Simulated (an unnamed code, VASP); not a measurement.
## Ti14N16O in VASP and in the unnamed code

```
O Ti N
1.0
    -4.24659    4.24659    4.24659
     4.24659   -4.24659    4.24659
     4.24659    4.24659   -4.24659
O Ti N
1 14 16
Direct
  0.94311 0.12381 0.09151
  0.02028 0.25431 0.76745
  0.98312 0.48380 0.48470
  0.02158 0.74101 0.25623
  0.24179 0.99313 0.76045
  0.27141 0.24509 0.52183
  0.24205 0.74582 0.99187
  0.50994 0.98676 0.46722
  0.48089 0.25434 0.24917
  0.50574 0.50664 0.01927
  0.47410 0.73114 0.71539
  0.76595 0.99292 0.22315
  0.73763 0.22830 0.96037
  0.76332 0.52392 0.76591
  0.76065 0.75634 0.51424
  0.00294 0.99684 0.50071
  0.03478 0.26815 0.30548
  0.99462 0.49265 0.99084
  0.99752 0.74320 0.74377
  0.25558 0.99665 0.25344
  0.26205 0.24615 0.98835
  0.25182 0.49457 0.74902
  0.24826 0.75400 0.50622
  0.50487 0.99444 0.99359
  0.50546 0.24685 0.75179
  0.50696 0.49665 0.50719
  0.51657 0.75854 0.24436
  0.72897 0.99128 0.71756
  0.74696 0.24405 0.49275
  0.75107 0.49211 0.24817
  0.73540 0.72309 0.99402
```

Alike in both runs: functional PBE; k mesh 1 × 1 × 1; occupations methfessel-paxton of order 1, width 0.1 eV; no spin polarisation.

The unnamed code relaxed the structure, and its values are those at the end. VASP's run is a single point on that final structure, the one shown.

```csv
,VASP,unnamed code
version,VASP 6.6.1,unnamed code
potentials or method,"VASP PAW PBE potentials, release 64 (O, Ti_sv, N), cutoff 520 eV",plane-wave PAW DFT
valence electrons in the cell,254,254
```

|  | VASP | unnamed code | unnamed code less VASP |
| --- | --- | --- | --- |
| rms of the force components (eV/Å) | 0.049 | 0.005 | -0.0448 |

The unnamed code's warnings: smearing energy in gap.

Time and hardware:

|  | VASP | unnamed code |
| --- | --- | --- |
| wall time | not given | 49 s |
| run on | 1 core | 8 threads |
| processor | Intel Xeon 8259CL | AMD EPYC (Zen 3) |
| launch command | `mpirun -np 1 vasp_gam > vasp.out` | `dft run input.yaml --threads 8 --pin off --max-ram 19783MiB --backend cpu --events-out ev --progress --plain --runs-dir out` |

Each time is that of a single run on a host shared with other jobs, which can slow it. The unnamed code's time covers its whole relaxation, of 23 steps. The unnamed code was a development build.
